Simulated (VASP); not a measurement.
# Ni in VASP: settings compared, part 2 of 2

VASP 6.6.1. The steps go on from the part before.

## 3. Single point, HSE06, collinear spin, ferromagnetic start

This run uses another cell than the first one, of 9.86 Å³/atom.

File POSCAR:

```
Ni
1.0
    0.0000000000      1.7021023080      1.7021023080
    1.7021023080      0.0000000000      1.7021023080
    1.7021023080      1.7021023080      0.0000000000
Ni
1
Direct
    0.0000000000      0.0000000000      0.0000000000
```

File INCAR.step1:

```
SYSTEM = Ni
  PREC = Accurate
  ENCUT = 520
  EDIFF = 1E-5
  ISMEAR = -1
  SIGMA = 0.05
  LREAL = .FALSE.
  LASPH = .TRUE.
  NELM = 150
  ALGO = Normal
  ISIF = 2
  LWAVE = .TRUE.
  ISPIN = 2
  MAGMOM = 1
  LORBIT = 11
  LMAXMIX = 4
  NBANDS = 15
  GGA = PE
```

File INCAR.step2:

```
SYSTEM = Ni
  PREC = Accurate
  ENCUT = 520
  EDIFF = 1E-6
  ISMEAR = -1
  SIGMA = 0.05
  LREAL = .FALSE.
  LASPH = .TRUE.
  NELM = 150
  ALGO = Normal
  ISIF = 2
  LWAVE = .FALSE.
  LCHARG = .TRUE.
  ISPIN = 2
  MAGMOM = 1
  LORBIT = 11
  LMAXMIX = 4
  GGA = PE
  LHFCALC = .TRUE.
  HFSCREEN = 0.2079
  PRECFOCK = Normal
  LELF = .TRUE.
  LVHAR = .TRUE.
  NBANDS = 15
  ISTART = 1
```

File KPOINTS:

```
regular mesh
0
G
  8 8 8
  0 0 0
```

Potentials or basis: VASP PAW PBE potentials, release 64 (Ni).

The run is started by

```console
$ cat potpaw_PBE.64/Ni/POTCAR > POTCAR
$ cp INCAR.step1 INCAR
$ mpirun -np 1 vasp_std > vasp.out
$ cp INCAR.step2 INCAR
$ mpirun -np 1 vasp_std > vasp.out
```

OUTCAR:

```text
SYSTEM = Ni
   PREC = Accurate
   ENCUT = 520
   EDIFF = 1E-6
   ISMEAR = -1
   LREAL = .FALSE.
   LASPH = .TRUE.
   NELM = 150
   ISIF = 2
   ISPIN = 2
   LORBIT = 11
   GGA = PE
   LHFCALC = .TRUE.
   HFSCREEN = 0.2079
   PRECFOCK = Normal
   ISTART = 1

 ion  position               nearest neighbor table
   1  0.000  0.000  0.000-

  LATTYP: Found a face centered cubic cell.
 ALAT       =     3.4042046160

  Lattice vectors:

 A1 = (   0.0000000000,   1.7021023080,   1.7021023080)
 A2 = (   1.7021023080,   0.0000000000,   1.7021023080)
 A3 = (   1.7021023080,   1.7021023080,   0.0000000000)

Analysis of symmetry for initial positions (statically):
=====================================================================
 Subroutine PRICEL returns:
 Original cell was already a primitive cell.

 Routine SETGRP: Setting up the symmetry group for a
 face centered cubic supercell.

 Subroutine GETGRP returns: Found 48 space group operations
 (whereof 48 operations were pure point group operations)
 out of a pool of 48 trial point group operations.
[... 639 lines left out ...]
     10      41.2485      0.00000
     11      45.1588      0.00000
     12      45.1588      0.00000
     13      45.1588      0.00000
     14      47.0664      0.00000
[... 403 lines left out ...]
      4       8.0255      1.00000
      5      11.0856      0.00081
      6      15.0376      0.00000
      7      19.0196      0.00000
      8      28.8852      0.00000
      9      30.3281      0.00000
     10      39.3034      0.00000
     11      44.0432      0.00000
     12      51.5073      0.00000
     13      54.8339      0.00000
     14      55.8493      0.00000
     15      57.7178      0.00000

 [... further k-points ...]

------------------------ aborting loop because EDIFF is reached ----------------------------------------

  FORCE on cell =-STRESS in cart. coord.  units (eV):
  Direction    XX          YY          ZZ          XY          YZ          ZX
  --------------------------------------------------------------------------------------
  -------------------------------------------------------------------------------------
  Total        1.1924627      1.1924627      1.1924627     -0.0000000      0.0000000     -0.0000000
  in kB      193.7173005    193.7173005    193.7173005     -0.0000000      0.0000000     -0.0000000
  external PRESSURE =     193.7173005 kB  Pullay stress =       0.0000000 kB

 VOLUME and BASIS-vectors are now :
 -----------------------------------------------------------------------------
  energy-cutoff  :      520.00
  volume of cell :        9.86
      direct lattice vectors                 reciprocal lattice vectors
     0.000000000  1.702102308  1.702102308    -0.293754375  0.293754375  0.293754375
     1.702102308  0.000000000  1.702102308     0.293754375 -0.293754375  0.293754375
     1.702102308  1.702102308  0.000000000     0.293754375  0.293754375 -0.293754375

 POSITION                                       TOTAL-FORCE (eV/Angst)
 -----------------------------------------------------------------------------------
      0.00000      0.00000      0.00000         0.000000      0.000000      0.000000
 -----------------------------------------------------------------------------------
    total drift:                               -0.000001     -0.000002     -0.000002

  FREE ENERGIE OF THE ION-ELECTRON SYSTEM (eV)
  ---------------------------------------------------
  free  energy   TOTEN  =        -6.2816896268 eV

  energy  without entropy=       -6.2738179232  energy(sigma->0) =       -6.27775377

 total charge

# of ion       s       p       d       tot
------------------------------------------
    1        0.537   0.576   8.436   9.549

 magnetization (x)

# of ion       s       p       d       tot
------------------------------------------
    1       -0.027  -0.088   0.827   0.712
```

OUTCAR.step1:

```text
SYSTEM = Ni
   PREC = Accurate
   ENCUT = 520
   EDIFF = 1E-5
   ISMEAR = -1
   LREAL = .FALSE.
   LASPH = .TRUE.
   NELM = 150
   ISIF = 2
   ISPIN = 2
   LORBIT = 11
[... 1104 lines left out ...]
    total drift:                               -0.000000     -0.000000      0.000000

  FREE ENERGIE OF THE ION-ELECTRON SYSTEM (eV)
  ---------------------------------------------------
  free  energy   TOTEN  =        -5.4026252301 eV

  energy  without entropy=       -5.3890957179  energy(sigma->0) =       -5.39586047

 total charge

# of ion       s       p       d       tot
------------------------------------------
    1        0.545   0.599   8.357   9.501

 magnetization (x)

# of ion       s       p       d       tot
------------------------------------------
    1       -0.003  -0.021   0.724   0.700
```

OSZICAR.step1:

```text
N       E                     dE             d eps       ncg     rms          rms(c)
DAV:   1     0.331640743221E+02    0.33164E+02   -0.42743E+03  1851   0.889E+02
DAV:   2    -0.510658813682E+01   -0.38271E+02   -0.35667E+02  1950   0.164E+02
DAV:   3    -0.640506210653E+01   -0.12985E+01   -0.12906E+01  2076   0.302E+01
DAV:   4    -0.641122772809E+01   -0.61656E-02   -0.61643E-02  2188   0.199E+00
DAV:   5    -0.641128307477E+01   -0.55347E-04   -0.55344E-04  2142   0.167E-01    0.109E+01
DAV:   6    -0.563607786374E+01    0.77521E+00   -0.11104E+01  2491   0.376E+01    0.520E+00
DAV:   7    -0.542693623048E+01    0.20914E+00   -0.15397E+00  2118   0.129E+01    0.239E+00
DAV:   8    -0.540472652034E+01    0.22210E-01   -0.37994E-02  2395   0.158E+00    0.105E+00
DAV:   9    -0.540299047015E+01    0.17361E-02   -0.13934E-03  2799   0.228E-01    0.247E-01
DAV:  10    -0.540261861636E+01    0.37185E-03   -0.34685E-04  2586   0.119E-01    0.481E-02
DAV:  11    -0.540262523010E+01   -0.66137E-05   -0.31701E-06  1430   0.197E-02
   1 F= -.54026252E+01 E0= -.53958605E+01  d E =-.135295E-01  mag=     0.6976
```

Run time: 34 min. Hardware: 1 thread of Intel Xeon Platinum 8488C (Sapphire Rapids), shared host; peak memory 0.24 GiB.

What came out:

```yaml
Free_energy: -6.2817 eV
Pressure: 19.4 GPa
Net_moment: 0.70 μB per cell
Site_moments: Ni +0.71 μB
Valence_electrons_inside_the_program's_atomic_spheres: Ni 9.55
```

Levels at points of the mesh, in eV from the Fermi level:
Spin up:
```
           k point  band 2  band 3  band 4  band 5  band 6  band 7  band 8  band 9
(0.00, 0.00, 0.00)   -4.76   -4.76   -4.76   -3.22   -3.22   25.95   30.76   30.76
(0.50, 0.00, 0.00)   -4.67   -4.67   -2.34   -2.34   -0.38    6.98   24.26   28.09
(0.50, 0.50, 0.00)   -6.83   -2.31   -2.27   -2.27    3.03   11.02   17.05   17.05
```
Spin down:
```tsv
k point	band 3	band 4	band 5	band 6	band 7	band 8
(0.00, 0.00, 0.00)	-2.45	-2.45	-2.35	-2.35	25.35	30.52
(0.50, 0.00, 0.00)	-3.45	-0.92	0.17	0.17	8.07	23.82
(0.50, 0.50, 0.00)	-1.37	1.09	1.09	2.43	11.23	16.82
```

Caveat: the k points lie up to 0.40 Å⁻¹ apart; the PAW data sets were made with another functional, which shifts forces and pressure a little.

## 4. Single point, PBE0, collinear spin, ferromagnetic start

This run uses another cell than the first one, of 10.28 Å³/atom.

File POSCAR:

```
Ni
1.0
    0.0000000000      1.7259110183      1.7259110183
    1.7259110183      0.0000000000      1.7259110183
    1.7259110183      1.7259110183      0.0000000000
Ni
1
Direct
    0.0000000000      0.0000000000      0.0000000000
```

File INCAR.step1:

```
SYSTEM = Ni
PREC = Accurate
ENCUT = 520
EDIFF = 1E-5
ISMEAR = -1
SIGMA = 0.05
LREAL = .FALSE.
LASPH = .TRUE.
NELM = 150
ALGO = Normal
ISIF = 2
LWAVE = .TRUE.
LCHARG = .FALSE.
ISPIN = 2
MAGMOM = 1
LORBIT = 11
LMAXMIX = 4
NBANDS = 15
GGA = PE
```

File INCAR.step2:

```
SYSTEM = Ni
PREC = Accurate
ENCUT = 520
EDIFF = 1E-6
ISMEAR = -1
SIGMA = 0.05
LREAL = .FALSE.
LASPH = .TRUE.
NELM = 150
ALGO = Normal
ISIF = 2
LWAVE = .FALSE.
LCHARG = .FALSE.
ISPIN = 2
MAGMOM = 1
LORBIT = 11
LMAXMIX = 4
GGA = PE
LHFCALC = .TRUE.
AEXX = 0.25
PRECFOCK = Normal
NBANDS = 15
ISTART = 1
```

File KPOINTS:

```
Automatic mesh
0
G
  8 8 8
  0 0 0
```

Potentials or basis: VASP PAW PBE potentials, release 64 (Ni).

The run is started by

```console
$ cat potpaw_PBE.64/Ni/POTCAR > POTCAR
$ cp INCAR.step1 INCAR
$ mpirun -np 1 vasp_std > vasp.out
$ cp INCAR.step2 INCAR
$ mpirun -np 1 vasp_std > vasp.out
```

OUTCAR:

```text
SYSTEM = Ni
   PREC = Accurate
   ENCUT = 520
   EDIFF = 1E-6
   ISMEAR = -1
   LREAL = .FALSE.
   LASPH = .TRUE.
   NELM = 150
   ISIF = 2
   ISPIN = 2
   LORBIT = 11
   GGA = PE
   LHFCALC = .TRUE.
   AEXX = 0.25
   PRECFOCK = Normal
   ISTART = 1

 ion  position               nearest neighbor table
   1  0.000  0.000  0.000-

  LATTYP: Found a face centered cubic cell.
 ALAT       =     3.4518220366

  Lattice vectors:

[... 1080 lines left out ...]
  --------------------------------------------------------------------------------------
  -------------------------------------------------------------------------------------
  Total        0.4858352      0.4858352      0.4858352     -0.0000000     -0.0000000     -0.0000000
  in kB       75.7032171     75.7032171     75.7032171     -0.0000000     -0.0000000     -0.0000000
  external PRESSURE =      75.7032171 kB  Pullay stress =       0.0000000 kB

 VOLUME and BASIS-vectors are now :
 -----------------------------------------------------------------------------
  energy-cutoff  :      520.00
  volume of cell :       10.28
      direct lattice vectors                 reciprocal lattice vectors
     0.000000000  1.725911018  1.725911018    -0.289702073  0.289702073  0.289702073
     1.725911018  0.000000000  1.725911018     0.289702073 -0.289702073  0.289702073
     1.725911018  1.725911018  0.000000000     0.289702073  0.289702073 -0.289702073

 POSITION                                       TOTAL-FORCE (eV/Angst)
 -----------------------------------------------------------------------------------
      0.00000      0.00000      0.00000         0.000000     -0.000000      0.000000
 -----------------------------------------------------------------------------------
    total drift:                                0.000000      0.000000      0.000000

  FREE ENERGIE OF THE ION-ELECTRON SYSTEM (eV)
  ---------------------------------------------------
  free  energy   TOTEN  =        -6.8831073780 eV

  energy  without entropy=       -6.8814005781  energy(sigma->0) =       -6.88225398

 total charge

# of ion       s       p       d       tot
------------------------------------------
    1        0.515   0.534   8.413   9.462

 magnetization (x)

# of ion       s       p       d       tot
------------------------------------------
    1       -0.027  -0.088   0.839   0.724
```

OSZICAR.step1:

```text
N       E                     dE             d eps       ncg     rms          rms(c)
DAV:   1     0.356322674072E+02    0.35632E+02   -0.43033E+03  1820   0.889E+02
DAV:   2    -0.492085537927E+01   -0.40553E+02   -0.37625E+02  1964   0.168E+02
DAV:   3    -0.646118356712E+01   -0.15403E+01   -0.15262E+01  2153   0.326E+01
DAV:   4    -0.646926465150E+01   -0.80811E-02   -0.80802E-02  2104   0.227E+00
DAV:   5    -0.646934058577E+01   -0.75934E-04   -0.75935E-04  2185   0.202E-01    0.104E+01
DAV:   6    -0.572506436539E+01    0.74428E+00   -0.12087E+01  2498   0.387E+01    0.542E+00
DAV:   7    -0.547479557230E+01    0.25027E+00   -0.18076E+00  2153   0.138E+01    0.221E+00
DAV:   8    -0.545505215670E+01    0.19743E-01   -0.35600E-02  2314   0.146E+00    0.103E+00
DAV:   9    -0.545308947784E+01    0.19627E-02   -0.17154E-03  2778   0.258E-01    0.247E-01
DAV:  10    -0.545269875680E+01    0.39072E-03   -0.42906E-04  2625   0.119E-01    0.459E-02
DAV:  11    -0.545270410794E+01   -0.53511E-05   -0.50599E-06  1595   0.234E-02
   1 F= -.54527041E+01 E0= -.54455726E+01  d E =-.142630E-01  mag=     0.6975
```

Run time: 61 min. Hardware: 1 thread of Intel Xeon Platinum 8259CL at 2.50GHz (Skylake/Cascade Lake), shared host; peak memory 0.14 GiB.

Results:

```yaml
Free_energy: -6.8831 eV
Pressure: 7.6 GPa
Net_moment: 0.70 μB per cell
Site_moments: Ni +0.72 μB
Valence_electrons_inside_the_program's_atomic_spheres: Ni 9.46
```

Levels at points of the mesh, in eV from the Fermi level:
Spin up:
```csv
k point,band 1,band 2,band 3,band 4,band 5,band 6,band 7,band 8,band 9,band 10
"(0.00, 0.00, 0.00)",-10.91,-5.10,-5.10,-5.10,-3.63,-3.63,25.91,30.40,30.40,30.40
"(0.50, 0.00, 0.00)",-7.42,-5.00,-5.00,-2.79,-2.79,-0.60,6.98,24.23,27.66,27.66
"(0.50, 0.50, 0.00)",-7.32,-7.04,-2.77,-2.74,-2.74,3.30,10.95,16.98,16.98,22.16
```
Spin down:
```tsv
k point	band 2	band 3	band 4	band 5	band 6	band 7	band 8	band 9
(0.00, 0.00, 0.00)	-2.76	-2.76	-2.76	-2.75	-2.75	25.28	30.15	30.15
(0.50, 0.00, 0.00)	-3.77	-3.77	-1.23	0.40	0.40	8.06	23.77	27.56
(0.50, 0.50, 0.00)	-5.23	-1.82	1.35	1.35	2.61	11.14	16.73	16.73
```

Caveat: the k points lie up to 0.39 Å⁻¹ apart; the PAW data sets were made with another functional, which shifts forces and pressure a little.

## 5. Overview

| level | cell | k mesh | cutoff (eV) | smearing | tolerance level | purpose | dipole correction | grid for exact exchange (PRECFOCK) | share of exact exchange | gap on the mesh (eV) | pressure (GPa) | moment (μB) |
| --- | --- | --- | --- | --- | --- | --- | --- | --- | --- | --- | --- | --- |
| LAK | a = 2.445, b = 2.445, c = 2.457 Å, angles 59.8, 59.8, 60.3°, 1 atom | 26 × 26 × 26 | 680 | gaussian 0.04 eV | screening | energy | - | - | - | none | 16.2 | 0.78 |
| HSE06 | a = 2.407 Å, angles 60.0°, 1 atom | 8 × 8 × 8 | 520 | fermi-dirac 0.05 eV | - | - | no | Normal | 0.25 | none | 19.4 | 0.70 |
| PBE0 | a = 2.441 Å, angles 60.0°, 1 atom | 8 × 8 × 8 | 520 | fermi-dirac 0.05 eV | - | - | no | Normal | 0.25 | none | 7.6 | 0.70 |

Alike in all rows: task single point; potentials or basis VASP PAW PBE potentials, release 64 (Ni); spin collinear, ferromagnetic start.

Caveats: some runs use coarse meshes; the PAW data sets were made with another functional, which shifts forces and pressure a little; the cell stands under pressure (at least some runs).

Total energies depend on the potentials used, so only differences within one code and one set of settings carry meaning.
